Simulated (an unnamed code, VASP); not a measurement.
One calculation of Si2Ni, two programs

INCAR

```
SYSTEM = Si2Ni
  ALGO = Normal
  EDIFF = 1E-6
  ENCUT = 520
  GGA = PE
  ISIF = 2
  ISMEAR = 0
  ISPIN = 2
  LASPH = .TRUE.
  LCHARG = .FALSE.
  LMAXMIX = 4
  LORBIT = 11
  LREAL = .FALSE.
  LWAVE = .FALSE.
  MAGMOM = 0 0 0.05
  NBANDS = 20
  NELM = 150
  PREC = Accurate
  SIGMA = 0.05
```

KPOINTS

```
k-points
0
G
  12 12 12
  0 0 0
```

POSCAR

```
Si2Ni
1.0
    0.0000000000      2.7216542978      2.7216542978
    2.7216542978      0.0000000000      2.7216542978
    2.7216542978      2.7216542978      0.0000000000
Si Ni
2 1
Direct
    0.2500000000      0.2500000000      0.2500000000
    0.7500000000      0.7500000000      0.7500000000
    0.0091855898      0.0091855898     -0.0091855898
```

Input for the unnamed code:

```yaml
crystal:
  lattice:
    - [0.0, 2.7216542978, 2.7216542978]
    - [2.7216542978, 0.0, 2.7216542978]
    - [2.7216542978, 2.7216542978, 0.0]
  atoms:
    - { symbol: Si, position: [0.25, 0.25, 0.25] }
    - { symbol: Si, position: [0.75, 0.75, 0.75] }
    - { symbol: Ni, position: [0.0091855898, 0.0091855898, -0.0091855898], spin: 0.05 }
basis:
  ecutwfc: 420
  ecutrho_ratio: 4
kpoints:
  mp_grid: { grid: [12, 12, 12] }
hamiltonian:
  xc: pbe
scf:
  occupations: { method: gaussian, width: 0.05 }
  lower_state_search: "off"
output:
  forces: true
  stress: true
  eigenvalues: true
  populations: true
  write_density: true
  write_potential: true
  elf: true
  volumetric_format: npy
magnetization:
  spin_polarized: true
checkpoint:
  read: start.run
  write: ck
  compress: false
  write_wavefunctions: false
  write_every: 100000
```

Alike in both runs: task single point; functional PBE; k mesh 12 × 12 × 12; occupations gaussian, width 0.05 eV; collinear spin.

|  | VASP | unnamed code |
| --- | --- | --- |
| version | VASP 6.6.1 | unnamed code |
| potentials or method | VASP PAW PBE potentials, release 64 (Si, Ni) | scalar-relativistic, plane waves, PAW |
| plane-wave cutoff (eV) | 520 | 420 |
| valence electrons in the cell | 18 | 26 |

The unnamed code gave:

* gap on the k mesh at the Fermi level (eV): none
* pressure (GPa): 0.2
* traceless stress, the component that is largest in VASP (GPa): -0.09
* rms of the force components (eV/Å): 0.187
* net moment per atom (μB): 0.00

Q: What did VASP give for the same quantities?

A: gap on the k mesh at the Fermi level (eV): none; pressure (GPa): 0.1; traceless stress, the component that is largest in VASP (GPa): -0.09; rms of the force components (eV/Å): 0.188; net moment per atom (μB): 0.00.

Atom by atom the forces differ by 0.000 eV/Å (rms over components). A gap of «none» marks a metal or a gap that the smearing closes. VASP's potentials hold 18 valence electrons a cell and the unnamed code's 26, so a difference there can come from the potentials and not from the codes. The unnamed code's warnings: seeded moment not kept.

Time and hardware:

|  | unnamed code | VASP |
| --- | --- | --- |
| wall time | 6.5 s | not given |
| run on | 4 threads | 1 core |
| processor | Arm Neoverse V2 | Intel Xeon 6975P-C (Granite Rapids) |
| launch command | `dft run input.yaml --threads 4 --pin off --max-ram 7168MiB --backend cpu --events-out ev --progress --plain --runs-dir out` | `mpirun -np 1 vasp_std > vasp.out` |

Each run was timed once on a host shared with other jobs, which can slow it. A time includes anything else that the run computed. The unnamed code was a development build.
